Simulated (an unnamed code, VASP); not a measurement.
## Sb3Pd in VASP and in the unnamed code

```
Sb Pd
1.0
     6.58518    0.00000    0.00000
    -3.29259    5.70293    0.00000
     0.00000    0.00000    5.28562
Sb Pd
6 2
Direct
  0.83300 0.66600 0.25000
  0.16700 0.83300 0.75000
  0.33400 0.16700 0.25000
  0.16700 0.33400 0.75000
  0.83300 0.16700 0.25000
  0.66600 0.83300 0.75000
  0.33333 0.66667 0.25000
  0.66667 0.33333 0.75000
```

Alike in both runs: task relaxation of cell and atoms; functional PBE; k mesh 3 × 3 × 4; occupations gaussian, width 0.1 eV; no spin polarisation.

|  | VASP | unnamed code |
| --- | --- | --- |
| version | VASP 6.6.1 | unnamed code |
| potentials or method | VASP PAW PBE potentials, release 64 (Sb_d_GW, Pd_sv_GW) | scalar-relativistic, plane waves, PAW |
| plane-wave cutoff (eV) | 630 | 420 |
| valence electrons in the cell | 126 | 126 |

VASP gave:

- gap on the k mesh at the Fermi level, each at its own relaxed structure (eV): none
- relaxed volume (Å³/atom): 24.04
- relaxed length of the cell vector where the two differ most in proportion (Å): 5.438

What did the unnamed code give for the same quantities?

gap on the k mesh at the Fermi level, each at its own relaxed structure (eV): none; relaxed volume (Å³/atom): 26.26; relaxed length of the cell vector where the two differ most in proportion (Å): 3.502.

A gap of «none» marks a metal or a gap that the smearing closes.

The k mesh is coarse, so the values compare programs but aren't converged. Neither program's run includes spin-orbit coupling.

Run times:

- unnamed code: 192 s of wall time on 1 thread of an Intel Xeon Platinum 8259CL (Skylake/Cascade Lake), started by `dft run input.yaml --threads 1 --pin off --max-ram 2560MiB --backend cpu --events-out ev --progress --plain --runs-dir out`.

Each run was timed once on a host shared with other jobs, which can slow it. The unnamed code's time covers its whole relaxation, of 22 steps. The unnamed code was a development build.
